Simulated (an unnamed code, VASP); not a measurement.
## Two plane-wave programs on GaN

```
Ga N
1.0
     3.18247    0.00000    0.00000
    -1.59123    2.75610    0.00000
     0.00000    0.00000    5.18493
Ga N
2 2
Direct
  0.33333 0.66667 0.99919
  0.66667 0.33333 0.49919
  0.33333 0.66667 0.37581
  0.66667 0.33333 0.87581
```

Alike in both runs: functional PBEsol; k mesh 12 × 12 × 4; no spin polarisation.

The unnamed code relaxed the structure, and its values are those at the end. VASP's run is a single point on that final structure, the one shown.

|  | VASP | unnamed code |
| --- | --- | --- |
| version | VASP 6.6.1 | unnamed code |
| potentials or method | VASP PAW PBE potentials, release 64 (Ga_d, N), cutoff 600 eV | plane waves, PAW |
| occupations | gaussian, width 0.01 eV | fixed |
| valence electrons in the cell | 36 | 36 |

|  | VASP | unnamed code | unnamed code less VASP |
| --- | --- | --- | --- |
| pressure (GPa) | -0.3 | 0.0 | +0.35 |

VASP's potentials were made for PBE, not for PBEsol.
